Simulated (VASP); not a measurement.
Bi4Te: single point with PBE

The system is Bi4Te.

```
Bi Te
1.0
    -3.61825    3.61825    3.61825
     3.61825   -3.61825    3.61825
     3.61825    3.61825   -3.61825
Bi Te
4 1
Direct
  0.00000 0.00000 0.50000
  0.50000 0.00000 0.00000
  0.00000 0.50000 0.00000
  0.50000 0.50000 0.50000
  0.00000 0.00000 0.00000
```

The cell was generated, and may not be a known phase.

| Property | Result |
| --- | --- |
| Program | VASP 6.6.1 |
| Task | single point |
| Functional | PBE |
| Potentials or basis | VASP PAW PBE potentials, release 64 (Bi_d, Te) |
| Cutoff | 520 eV |
| k mesh | 8 × 8 × 8 |
| Occupations | gaussian, width 0.1 eV |
| Spin | no spin polarisation |

```json
{
  "Pressure": "-0.1 GPa",
  "Band gap on the k mesh": "zero (bands 33 and 34 overlap by 1.89 eV)"
}
```

Levels at points of the mesh, in eV from the Fermi level:
| k point | band 31 | band 32 | band 33 | band 34 | band 35 | band 36 |
| --- | --- | --- | --- | --- | --- | --- |
| (0.00, 0.00, 0.00) | -2.43 | 0.91 | 0.91 | 0.91 | 2.54 | 2.54 |
| (0.50, 0.00, 0.00) | -1.05 | -0.99 | -0.67 | -0.32 | 0.12 | 0.23 |
| (0.50, 0.50, 0.50) | -1.77 | -1.77 | -1.77 | -0.86 | 2.29 | 2.29 |

Wall time 5.9 min on 1 thread of Oxide Virtual Turin-like Processor, on a shared host, peak memory 0.38 GiB.

Caveat: spin-orbit coupling is left out, which moves the levels of the heavy elements.
